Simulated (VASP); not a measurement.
# Ag (I4/mmm) in VASP: notebook

Ag is run at these levels: PBEsol; tasks: single point.

Program: VASP 6.6.1. These are calculated values, not measurements. Logs are shortened: lines on timing, memory, paths and dates and some standing lists are left out, and cuts for length are marked.

## (1) The cell of the first run

Symmetry: I4/mmm, No. 139, tetragonal system. Conventional cell: a = 3.311 Å, b = 3.311 Å, c = 3.146 Å, α = 90.00°, β = 90.00°, γ = 90.00°. Ag (site symmetry 4/mmm) has 14 Ag at 2.82 to 3.31 Å within 3.7 Å.

## (2) Single point, PBEsol (strain +0.000 along x and y, -0.050 along z)

Input file INCAR:

```
SYSTEM = Ag
ALGO = Fast ; EDIFF = 1E-6
ENCUT = 520 ; GGA = PS
ISIF = 2 ; ISMEAR = 0
LASPH = .True. ; LCHARG = .False.
LREAL = .False. ; LWAVE = .False.
NBANDS = 12 ; NELM = 60
PREC = Accurate ; SIGMA = 0.15
```

Input file KPOINTS:

```
k-points
0
Gamma
  20 20 20
  0 0 0
```

Input file POSCAR:

```
Ag
1.0
   -1.6556540000      1.6556540000      1.5728713000
    1.6556540000     -1.6556540000      1.5728713000
    1.6556540000      1.6556540000     -1.5728713000
Ag
1
Direct
    0.0000000000      0.0000000000      0.0000000000
```

Potentials or basis: VASP PAW PBE potentials, release 64 (Ag).

Started as:

```
$ cat potpaw_PBE.64/Ag/POTCAR > POTCAR
$ mpirun -np 1 vasp_std > vasp.out
```

OUTCAR:

```text
SYSTEM = Ag
   EDIFF = 1E-6
   ENCUT = 520
   GGA = PS
   ISIF = 2
   ISMEAR = 0
   LASPH = .True.
   LREAL = .False.
   NELM = 60
   PREC = Accurate

 ion  position               nearest neighbor table
   1  0.000  0.000  0.000-

  LATTYP: Found a body centered tetragonal cell.
 ALAT       =     3.3113080000
 C/A-ratio  =     0.9500000000

  Lattice vectors:

 A1 = (  -1.6556540000,   1.6556540000,   1.5728713000)
 A2 = (   1.6556540000,  -1.6556540000,   1.5728713000)
 A3 = (   1.6556540000,   1.6556540000,  -1.5728713000)

Analysis of symmetry for initial positions (statically):
=====================================================================
 Subroutine PRICEL returns:
 Original cell was already a primitive cell.

 Routine SETGRP: Setting up the symmetry group for a
 body centered tetragonal supercell.

 Subroutine GETGRP returns: Found 16 space group operations
 (whereof 16 operations were pure point group operations)
 out of a pool of 16 trial point group operations.

The static configuration has the point symmetry D_4h.

Analysis of symmetry for dynamics (positions and initial velocities):
=====================================================================
 Subroutine PRICEL returns:
 Original cell was already a primitive cell.

 Routine SETGRP: Setting up the symmetry group for a
 body centered tetragonal supercell.

 Subroutine GETGRP returns: Found 16 space group operations
 (whereof 16 operations were pure point group operations)
 out of a pool of 16 trial point group operations.

The dynamic configuration has the point symmetry D_4h.

 Subroutine INISYM returns: Found 16 space group operations
 (whereof 16 operations are pure point group operations),
 and found     1 'primitive' translations

----------------------------------------------------------------------------------------

                                     Primitive cell

  volume of cell :      17.2462

  direct lattice vectors                    reciprocal lattice vectors
    -1.655654000  1.655654000  1.572871300     0.000000000  0.301995465  0.317889963
     1.655654000 -1.655654000  1.572871300     0.301995465  0.000000000  0.317889963
     1.655654000  1.655654000 -1.572871300     0.301995465  0.301995465  0.000000000

  length of vectors
     2.820692196  2.820692196  2.820692196     0.438469258  0.438469258  0.427086083

  position of ions in fractional coordinates (direct lattice)
     0.000000000  0.000000000  0.000000000

  ion indices of the primitive-cell ions
   primitive index   ion index
                 1           1

----------------------------------------------------------------------------------------

 KPOINTS: k-points

Automatic generation of k-mesh.
 Grid dimensions read from file:
 generate k-points for:   20   20   20

 Generating k-lattice:

  Cartesian coordinates                     Fractional coordinates (reciprocal lattice)
     0.000000000  0.015099773  0.015894498     0.050000000 -0.000000000  0.000000000
     0.015099773  0.000000000  0.015894498    -0.000000000  0.050000000  0.000000000
     0.015099773  0.015099773  0.000000000     0.000000000  0.000000000  0.050000000

  Length of vectors
     0.021923463  0.021923463  0.021354304

  Shift w.r.t. Gamma in fractional coordinates (k-lattice)
     0.000000000  0.000000000  0.000000000

 Subroutine IBZKPT returns following result:
 ===========================================

 Found    641 irreducible k-points:

 Following reciprocal coordinates:
            Coordinates               Weight
  0.000000  0.000000  0.000000      1.000000
  0.050000  0.000000 -0.000000      8.000000
  0.100000  0.000000  0.000000      8.000000
  0.150000  0.000000  0.000000      8.000000
  0.200000  0.000000  0.000000      8.000000
  0.250000  0.000000  0.000000      8.000000
[... 16 lines left out ...]
 -0.400000  0.050000  0.000000     16.000000
 -0.350000  0.050000  0.000000     16.000000
 [... further k-points ...]
   k-points           NKPTS =    641   k-points in BZ     NKDIM =    641   number of bands    NBANDS=     12
   number of dos      NEDOS =    301   number of ions     NIONS =      1
   total plane-waves  NPLWV =  13824
   dimension x,y,z NGX =    24 NGY =   24 NGZ =   24
   dimension x,y,z NGXF=    48 NGYF=   48 NGZF=   48
   ions per type =               1
   NGX,Y,Z   is equivalent  to a cutoff of  14.15, 14.15, 14.15 a.u.
   NGXF,Y,Z  is equivalent  to a cutoff of  28.29, 28.29, 28.29 a.u.
 SYSTEM =  Ag
   PREC   = accura    normal or accurate (medium, high low for compatibility)
   ISTART =      0    job   : 0-new  1-cont  2-samecut
   ICHARG =      2    charge: 1-file 2-atom 10-const
   ISPIN  =      1    spin polarized calculation?
   LNONCOLLINEAR =      F non collinear calculations
   LSORBIT =      F    spin-orbit coupling
   LASPH  =      T    aspherical Exc in radial PAW
   ENCUT  =  520.0 eV  38.22 Ry    6.18 a.u.   5.24  5.24  5.24*2*pi/ulx,y,z
   NELM   =     60;   NELMIN=  2; NELMDL= -5     # of ELM steps
   EDIFF  = 0.1E-05   stopping-criterion for ELM
   LREAL  =      F    real-space projection
   EDIFFG = 0.1E-04   stopping-criterion for IOM
   NSW    =      0    number of steps for IOM
   IBRION =     -1    ionic relax: 0-MD 1-quasi-New 2-CG
   NFREE  =      0    steps in history (QN), initial steepest desc. (CG)
   ISIF   =      2    stress and relaxation
   ISYM   =      2    0-nonsym 1-usesym 2-fastsym
   POTIM  = 0.5000    time-step for ionic-motion
   TEBEG  =    0.0;   TEEND  =   0.0 temperature during run
   PSTRESS=    0.0 pullay stress
   NELECT =      11.0000    total number of electrons
   NUPDOWN=      -1.0000    fix difference up-down
   EMIN   =  10.00;   EMAX   =-10.00  energy-range for DOS
   EFERMI =   0.00;   METHOD = LEGACY
   ISMEAR =     0;   SIGMA  =   0.15  broadening in eV -4-tet -1-fermi 0-gaus
   EFERMI_NEDOS =   21; number of points for ismear=-14 and -15
   IALGO  =     68    algorithm
   IMIX   =      4    mixing-type and parameters
     AMIX     =   0.40;   BMIX     =  1.00
     AMIX_MAG =   1.60;   BMIX_MAG =  1.00
  volume/ion in A,a.u.               =      17.25       116.38
  Fermi-wavevector in a.u.,A,eV,Ry     =   1.409207  2.663016 27.019344  1.985866
  Thomas-Fermi vector in A             =   2.531287
   LORBIT       =      0    0 simple, 1 ext, 2 COOP (PROOUT), +10 PAW based schemes
   GGA     = PS    functional components
   LHFCALC =     F    Hartree Fock is set to
   AEXX    =    0.0000 exact exchange contribution
   IVDW    =     0    specifies the selected vdW correction
   LEPSILON=     F    determine dielectric tensor
   LRPA    =     F    only Hartree local field effects (RPA)
 non-spin polarized calculation
 RMM-DIIS sequential band-by-band and
 Gauss-broadening in eV      SIGMA  =   0.15
  energy-cutoff  :      520.00
  volume of cell :       17.25
 maximum number of plane-waves:       482
 NGX is ok and might be reduce to    24

 number of electron      10.9999999 magnetization

 Free energy of the ion-electron system (eV)
  ---------------------------------------------------
  ext. energy  EPLUGINS =         0.00000000
  ---------------------------------------------------
  free energy    TOTEN  =        -3.26813652 eV

  energy without entropy =       -3.26409010  energy(sigma->0) =       -3.26611331

 E-fermi :   8.0749     XC(G=0): -12.3434

 val. band max:        8.0676725313   @ k =   0.4000   0.0500   0.0500
 cond. band min:       8.0874912764   @ k =   0.5000   0.0000   0.0000
 fundamental gap:      0.0198187451
 Fermi energy:         8.0749076063

 k-point     1 :       0.0000    0.0000    0.0000
  band No.  band energies     occupation
      1       0.3354      2.00000
      2       3.0789      2.00000
      3       3.3219      2.00000
      4       3.3219      2.00000
      5       4.3997      2.00000
      6       4.6777      2.00000
      7      25.6576      0.00000
      8      25.6576      0.00000
      9      26.6234      0.00000
     10      31.6976      0.00000
     11      31.7004      0.00000
     12      32.1578      0.00000

 k-point     2 :       0.0500    0.0000   -0.0000
  band No.  band energies     occupation
      1       0.4194      2.00000
      2       3.0901      2.00000
      3       3.3227      2.00000
      4       3.3362      2.00000
      5       4.4005      2.00000
      6       4.6589      2.00000
      7      25.5812      0.00000
      8      25.7143      0.00000
      9      26.4584      0.00000
     10      30.6572      0.00000
     11      31.1626      0.00000
     12      31.4210      0.00000

 k-point     3 :       0.1000    0.0000    0.0000
  band No.  band energies     occupation
      1       0.6646      2.00000
      2       3.0778      2.00000
      3       3.3249      2.00000
      4       3.4254      2.00000
      5       4.4024      2.00000
      6       4.6138      2.00000
      7      25.1869      0.00000
      8      25.8747      0.00000
      9      25.9488      0.00000
     10      29.6648      0.00000
     11      29.9960      0.00000
     12      30.2553      0.00000
[... 286 lines left out ...]
 k-point    23 :      -0.4000    0.0500    0.0000
  band No.  band energies     occupation
      1       1.9175      2.00000
      2       2.5026      2.00000
      3       4.5016      2.00000
      4       4.5948      2.00000
      5       4.9793      2.00000
      6       6.1496      2.00000
      7      15.4604      0.00000
      8      21.4882      0.00000
      9      22.7390      0.00000
     10      27.5990      0.00000
     11      29.0238      0.00000
     12      33.4526      0.00000

 k-point    24 :      -0.3500    0.0500    0.0000
  band No.  band energies     occupation
      1       1.9908      2.00000
      2       2.6010      2.00000
      3       4.3482      2.00000
      4       4.4730      2.00000
      5       4.6629      2.00000
      6       5.2615      2.00000
      7      17.3678      0.00000
      8      22.0540      0.00000
      9      23.5770      0.00000
     10      27.4015      0.00000
     11      29.0058      0.00000
     12      32.7465      0.00000

 [... further k-points ...]
[... 5 lines left out ...]
  --------------------------------------------------------------------------------------
  -------------------------------------------------------------------------------------
  Total       -0.2953279     -0.2953279     -0.3820448      0.0000000     -0.0000000      0.0000000
  in kB      -27.4361247    -27.4361247    -35.4921697      0.0000000     -0.0000000      0.0000000
  external PRESSURE =     -30.1214730 kB  Pullay stress =       0.0000000 kB

 VOLUME and BASIS-vectors are now :
 -----------------------------------------------------------------------------
  energy-cutoff  :      520.00
  volume of cell :       17.25
      direct lattice vectors                 reciprocal lattice vectors
    -1.655654000  1.655654000  1.572871300     0.000000000  0.301995465  0.317889963
     1.655654000 -1.655654000  1.572871300     0.301995465  0.000000000  0.317889963
     1.655654000  1.655654000 -1.572871300     0.301995465  0.301995465  0.000000000

 POSITION                                       TOTAL-FORCE (eV/Angst)
 -----------------------------------------------------------------------------------
      0.00000      0.00000      0.00000         0.000000     -0.000000      0.000000
 -----------------------------------------------------------------------------------
    total drift:                                0.000000      0.000000     -0.000000

  FREE ENERGIE OF THE ION-ELECTRON SYSTEM (eV)
  ---------------------------------------------------
  free  energy   TOTEN  =        -3.2681365154 eV

  energy  without entropy=       -3.2640901032  energy(sigma->0) =       -3.26611331
```

Run time: 52 s. Hardware: 1 thread of Intel Xeon 6975P-C (Granite Rapids), shared host; peak memory 0.25 GiB.

Results:

| Property | Result |
| --- | --- |
| Free energy | -3.2681 eV |
| Pressure | -3.0 GPa |
| Band gap on the k mesh | zero (an odd number of electrons rules out a gap without spin polarisation) |

Stress tensor (GPa, compression positive):
```
-2.74  0.00  0.00
 0.00 -2.74  0.00
 0.00  0.00 -3.55
```

Levels at points of the mesh, in eV from the Fermi level:
| k point | band 2 | band 3 | band 4 | band 5 | band 6 | band 7 | band 8 | band 9 | band 10 | band 11 |
| --- | --- | --- | --- | --- | --- | --- | --- | --- | --- | --- |
| (0.00, 0.00, 0.00) | -5.00 | -4.75 | -4.75 | -3.68 | -3.40 | 17.58 | 17.58 | 18.55 | 23.62 | 23.63 |
| (0.50, 0.00, 0.00) | -5.70 | -3.57 | -3.28 | -2.52 | 0.01 | 4.26 | 13.01 | 13.96 | 19.59 | 20.65 |
| (0.50, 0.50, 0.00) | -5.43 | -3.77 | -3.47 | -2.56 | -0.30 | 3.75 | 13.84 | 15.17 | 20.46 | 21.93 |
| (0.50, 0.50, 0.50) | -6.27 | -2.79 | -2.79 | -2.71 | 6.33 | 6.33 | 7.85 | 12.26 | 12.96 | 14.33 |

Caveat: the cell differs from its parent crystal (strain +0.000 along x and y, -0.050 along z); the cell stands under tension; the PAW data sets were made with another functional, which shifts forces and pressure a little.

## (3) Single point, PBEsol (strain +0.000 along x and y, +0.025 along z)

Input file INCAR:

```
SYSTEM = Ag
PREC     = Accurate       ! precision mode
ENCUT    = 520            ! plane-wave cutoff, eV
EDIFF    = 1E-6           ! SCF threshold, eV
ISMEAR   = 0              ! smearing method
SIGMA    = 0.15           ! smearing width, eV
LREAL    = .FALSE.        ! projectors in reciprocal space
LASPH    = .TRUE.         ! aspherical terms in the spheres
NELM     = 100            ! most SCF steps
ALGO     = Normal         ! electronic algorithm
ISIF     = 2              ! what is computed and relaxed
LWAVE    = .FALSE.        ! write WAVECAR
LCHARG   = .FALSE.        ! write CHGCAR
GGA      = PS             ! functional
NBANDS   = 12             ! bands
```

Input file KPOINTS:

```
Automatic mesh
0
G
  20 20 20
  0 0 0
```

Input file POSCAR:

```
Ag
1.0
   -1.6556540000      1.6556540000      1.6970453500
    1.6556540000     -1.6556540000      1.6970453500
    1.6556540000      1.6556540000     -1.6970453500
Ag
1
Direct
    0.0000000000      0.0000000000      0.0000000000
```

Potentials or basis: VASP PAW PBE potentials, release 64 (Ag).

Started as:

```
$ cat potpaw_PBE.64/Ag/POTCAR > POTCAR
$ mpirun -np 1 vasp_std > vasp.out
```

Run time: 50 s. Hardware: 1 thread of Intel Xeon 6975P-C (Granite Rapids), shared host; peak memory 0.25 GiB.

It converged, with:

```yaml
Free_energy: -3.2138 eV
Pressure: -8.9 GPa
Band_gap_on_the_k_mesh: zero (an odd number of electrons rules out a gap without spin polarisation)
```

Stress tensor (GPa, compression positive):
```
-9.07  0.00  0.00
 0.00 -9.07  0.00
 0.00  0.00 -8.66
```

Levels at points of the mesh, in eV from the Fermi level:
```csv
k point,band 4,band 5,band 6,band 7,band 8,band 9
"(0.00, 0.00, 0.00)",-4.51,-3.47,-3.36,17.35,17.74,17.74
"(0.50, 0.00, 0.00)",-3.31,-2.55,0.04,3.57,13.11,13.84
"(0.50, 0.50, 0.00)",-3.28,-2.53,0.17,3.80,12.71,13.31
"(0.50, 0.50, 0.50)",-2.74,-2.74,6.15,6.83,6.83,11.46
```

Caveat: the cell differs from its parent crystal (strain +0.000 along x and y, +0.025 along z); the cell stands under tension; the PAW data sets were made with another functional, which shifts forces and pressure a little.
